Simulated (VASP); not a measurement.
# P (R-3m) in VASP: further runs

The runs below take P through single point, with r2SCAN+D4.

Everything below comes from runs of VASP 6.6.1. Logs are shortened: lines on timing, memory, paths and dates and some standing lists are left out, and cuts for length are marked.

### 1 The cell of the first run

It takes space group R-3m (No. 166, trigonal). The conventional cell has a = 3.393 Å, b = 3.393 Å, c = 9.230 Å, α = 90.00°, β = 90.00°, γ = 120.00°. Within 3.0 Å of P (site symmetry 3m) lie 6 P at 2.25 to 2.77 Å.

### 2 Single point, r2SCAN+D4

Input file POSCAR:

```
P
1.0
    1.6964697720      0.9794574828      3.0766243267
   -1.6964697720      0.9794574828      3.0766243267
    0.0000000000     -1.9589149655      3.0766243267
P
2
Direct
    0.2270800000      0.2270800000      0.2270800000
    0.7729200000      0.7729200000      0.7729200000
```

Input file INCAR.step1:

```
PREC     = Accurate       # precision mode
ENCUT    = 550            # plane-wave cutoff, eV
ISMEAR   = -1             # smearing method
SIGMA    = 0.05           # smearing width, eV
LREAL    = False          # projectors in reciprocal space
LASPH    = True           # aspherical terms in the spheres
NELM     = 120            # most SCF steps
NBANDS   = 12             # bands
GGA      = PE             # functional
ALGO     = Normal         # electronic algorithm
EDIFF    = 1E-5           # SCF threshold, eV
LWAVE    = True           # write WAVECAR
LCHARG   = False          # write CHGCAR
GGA_COMPAT= False
```

Input file INCAR.step2:

```
PREC     = Accurate       # precision mode
ENCUT    = 550            # plane-wave cutoff, eV
EDIFF    = 1E-6           # SCF threshold, eV
ISMEAR   = -1             # smearing method
SIGMA    = 0.05           # smearing width, eV
LREAL    = False          # projectors in reciprocal space
LASPH    = True           # aspherical terms in the spheres
NELM     = 120            # most SCF steps
ALGO     = Normal         # electronic algorithm
ISIF     = 2              # what is computed and relaxed
LWAVE    = False          # write WAVECAR
LCHARG   = False          # write CHGCAR
METAGGA  = R2SCAN         # meta-GGA
LMIXTAU  = True         
IVDW     = 13             # dispersion correction
VDW_S6   = 1.0          
VDW_S8   = 0.6018749    
VDW_A1   = 0.51559235   
VDW_A2   = 5.77342911   
NBANDS   = 12             # bands
ISTART   = 1            
GGA_COMPAT= False
```

Input file KPOINTS:

```
Automatic mesh
0
Gamma
  6 6 6
```

Potentials or basis: VASP PAW PBE potentials, release 64 (P).

On the command line:

```
$ cat potpaw_PBE.64/P/POTCAR > POTCAR
$ cp INCAR.step1 INCAR
$ mpirun -np 1 vasp_std > vasp.out
$ cp INCAR.step2 INCAR
$ mpirun -np 1 vasp_std > vasp.out
```

OUTCAR:

```text
PREC = Accurate
   ENCUT = 550
   EDIFF = 1E-6
   ISMEAR = -1
   LREAL = False
   LASPH = True
   NELM = 120
   ISIF = 2
   METAGGA = R2SCAN
   IVDW = 13
   ISTART = 1

 ion  position               nearest neighbor table
   1  0.227  0.227  0.227-   2 2.25   2 2.25   2 2.25   2 2.77   2 2.77   2 2.77
   2  0.773  0.773  0.773-   1 2.25   1 2.25   1 2.25   1 2.77   1 2.77   1 2.77

  LATTYP: Found a trigonal (rhomboedric) cell.
 ALAT       =     3.6473228395
 COS(alpha) =     0.5673128971

  Lattice vectors:

 A1 = (   1.6964697720,   0.9794574828,   3.0766243267)
 A2 = (  -1.6964697720,   0.9794574828,   3.0766243267)
 A3 = (   0.0000000000,  -1.9589149655,   3.0766243267)

Analysis of symmetry for initial positions (statically):
=====================================================================
 Subroutine PRICEL returns:
 Original cell was already a primitive cell.

 Routine SETGRP: Setting up the symmetry group for a
 trigonal (rhombohedral) supercell.

 Subroutine GETGRP returns: Found 12 space group operations
 (whereof 12 operations were pure point group operations)
 out of a pool of 12 trial point group operations.

The static configuration has the point symmetry D_3d.

Analysis of symmetry for dynamics (positions and initial velocities):
=====================================================================
 Subroutine PRICEL returns:
 Original cell was already a primitive cell.

 Routine SETGRP: Setting up the symmetry group for a
 trigonal (rhombohedral) supercell.

 Subroutine GETGRP returns: Found 12 space group operations
 (whereof 12 operations were pure point group operations)
 out of a pool of 12 trial point group operations.

The dynamic configuration has the point symmetry D_3d.

 Subroutine INISYM returns: Found 12 space group operations
 (whereof 12 operations are pure point group operations),
 and found     1 'primitive' translations

----------------------------------------------------------------------------------------

                                     Primitive cell

  volume of cell :      30.6731

  direct lattice vectors                    reciprocal lattice vectors
     1.696469772  0.979457483  3.076624327     0.294729684  0.170162227  0.108343853
    -1.696469772  0.979457483  3.076624327    -0.294729684  0.170162227  0.108343853
     0.000000000 -1.958914965  3.076624327     0.000000000 -0.340324454  0.108343853

  length of vectors
     3.647322840  3.647322840  3.647323003     0.357154253  0.357154253  0.357154203
[... 89 lines left out ...]
   POTIM  = 0.5000    time-step for ionic-motion
   TEBEG  =    0.0;   TEEND  =   0.0 temperature during run
   PSTRESS=    0.0 pullay stress
   NELECT =      10.0000    total number of electrons
   NUPDOWN=      -1.0000    fix difference up-down
   EMIN   =  10.00;   EMAX   =-10.00  energy-range for DOS
   EFERMI =   0.00;   METHOD = LEGACY
   ISMEAR =    -1;   SIGMA  =   0.05  broadening in eV -4-tet -1-fermi 0-gaus
   EFERMI_NEDOS =   21; number of points for ismear=-14 and -15
   IALGO  =     38    algorithm
   IMIX   =      4    mixing-type and parameters
     AMIX     =   0.40;   BMIX     =  1.00
     AMIX_MAG =   1.60;   BMIX_MAG =  1.00
  volume/ion in A,a.u.               =      15.34       103.50
  Fermi-wavevector in a.u.,A,eV,Ry     =   1.126736  2.129223 17.273073  1.269535
  Thomas-Fermi vector in A             =   2.263420
   LORBIT       =      0    0 simple, 1 ext, 2 COOP (PROOUT), +10 PAW based schemes
   METAGGA = R2SCAN    functional components
   LHFCALC =     F    Hartree Fock is set to
   AEXX    =    0.0000 exact exchange contribution
   IVDW    =    13    specifies the selected vdW correction
   LEPSILON=     F    determine dielectric tensor
   LRPA    =     F    only Hartree local field effects (RPA)
 non-spin polarized calculation
  energy-cutoff  :      550.00
  volume of cell :       30.67
 maximum number of plane-waves:       917
   NGX = 13   NGY = 13   NGZ = 13

 number of electron      10.0000000 magnetization

 Free energy of the ion-electron system (eV)
  ---------------------------------------------------
  ext. energy  EPLUGINS =         0.00000000
  ---------------------------------------------------
  free energy    TOTEN  =       -17.77242383 eV

  energy without entropy =      -17.77016561  energy(sigma->0) =      -17.77129472

 E-fermi :   9.9763     XC(G=0): -11.5416

 val. band max:        9.7855888942   @ k =   0.5000   0.0000   0.0000
 cond. band min:      10.1187967411   @ k =   0.3333   0.3333   0.3333
 fundamental gap:      0.3332078469
 Fermi energy:         9.9763465167

 k-point     1 :       0.0000    0.0000    0.0000
  band No.  band energies     occupation
      1      -8.2189      2.00000
      2       6.1239      2.00000
      3       6.4292      2.00000
      4       6.4500      2.00000
      5       6.4500      2.00000
      6      11.3089      0.00000
      7      12.5683      0.00000
      8      12.5683      0.00000
      9      15.8744      0.00000
     10      15.8744      0.00000
     11      17.1514      0.00000
     12      17.1514      0.00000
[... 331 lines left out ...]
 k-point    24 :      -0.3333    0.5000    0.1667
  band No.  band energies     occupation
      1      -3.7695      2.00000
      2      -1.4997      2.00000
      3       1.3307      2.00000
      4       2.4226      2.00000
      5       6.7872      2.00000
      6      11.9858      0.00000
      7      13.0400      0.00000
      8      17.2822      0.00000
      9      17.7319      0.00000
     10      19.1070      0.00000
     11      22.3296      0.00000
     12      23.6754      0.00000

 [... further k-points ...]

------------------------ aborting loop because EDIFF is reached ----------------------------------------

  DFT-D4 for vdW energy calculation

  Edisp (eV):   -0.35491

  FORCE on cell =-STRESS in cart. coord.  units (eV):
  Direction    XX          YY          ZZ          XY          YZ          ZX
  --------------------------------------------------------------------------------------
  -------------------------------------------------------------------------------------
  Total       0.77891     0.77892     0.44614    -0.00000     0.00000    -0.00000
  in kB      40.68582    40.68583    23.30352    -0.00000     0.00000    -0.00000
  external pressure =       34.89 kB  Pullay stress =        0.00 kB

 VOLUME and BASIS-vectors are now :
 -----------------------------------------------------------------------------
  energy-cutoff  :      550.00
  volume of cell :       30.67
      direct lattice vectors                 reciprocal lattice vectors
     1.696469772  0.979457483  3.076624327     0.294729684  0.170162227  0.108343853
    -1.696469772  0.979457483  3.076624327    -0.294729684  0.170162227  0.108343853
     0.000000000 -1.958914965  3.076624327     0.000000000 -0.340324454  0.108343853

 POSITION                                       TOTAL-FORCE (eV/Angst)
 -----------------------------------------------------------------------------------
      0.00000      0.00000      2.09592         0.000000      0.000000      0.065070
      0.00000      0.00000      7.13395         0.000000     -0.000000     -0.065070
 -----------------------------------------------------------------------------------
    total drift:                                0.000000      0.000000     -0.000000

  FREE ENERGIE OF THE ION-ELECTRON SYSTEM (eV)
  ---------------------------------------------------
  free  energy   TOTEN  =       -18.1273342647 eV

  energy  without entropy=      -18.1250760387  energy(sigma->0) =      -18.12620515
```

OUTCAR.step1:

```text
PREC = Accurate
   ENCUT = 550
   ISMEAR = -1
   LREAL = False
   LASPH = True
[... 581 lines left out ...]
      0.00000      0.00000      2.09592         0.000000      0.000000      0.334189
      0.00000      0.00000      7.13395         0.000000     -0.000000     -0.334189
 -----------------------------------------------------------------------------------
    total drift:                                0.000000      0.000000     -0.000000

  FREE ENERGIE OF THE ION-ELECTRON SYSTEM (eV)
  ---------------------------------------------------
  free  energy   TOTEN  =       -10.6393137754 eV

  energy  without entropy=      -10.6374034738  energy(sigma->0) =      -10.63835862
```

Wall time 40 s (1 thread of Intel Xeon (Emerald Rapids), shared host); peak memory 0.15 GiB.

What came out:

```yaml
Free_energy: -18.1273 eV
Pressure: 3.5 GPa
Largest_force: 0.065 eV/Å
Band_gap_on_the_k_mesh: zero (bands 5 and 6 overlap by 0.81 eV)
Dispersion_energy_per_atom: -0.177 eV
```

Forces on the atoms (eV/Å):
```
P    0.000  0.000  0.065
P    0.000  0.000 -0.065
```

Stress tensor (GPa, compression positive):
```
4.07 0.00 0.00
0.00 4.07 0.00
0.00 0.00 2.33
```

Levels at points of the mesh, in eV from the Fermi level:
| k point | band 3 | band 4 | band 5 | band 6 | band 7 | band 8 |
| --- | --- | --- | --- | --- | --- | --- |
| (0.00, 0.00, 0.00) | -3.55 | -3.53 | -3.53 | 1.33 | 2.59 | 2.59 |
| (0.50, 0.00, 0.00) | -4.58 | -4.07 | -1.15 | -0.19 | 0.14 | 0.22 |
| (0.50, 0.50, 0.00) | -7.56 | -6.30 | -6.29 | -0.26 | 6.64 | 8.12 |
| (0.50, 0.50, 0.50) | -3.44 | -3.44 | -0.49 | -0.49 | 0.36 | 2.50 |

Caveat: the k points lie up to 0.37 Å⁻¹ apart, too coarse for converged energies and pressures of a metal; the PAW data sets were made with another functional, which shifts forces and pressure a little.

(Part 1 of 2 ends here.)

The gap in the log of VASP goes by the Fermi energy; the results here count the filled bands.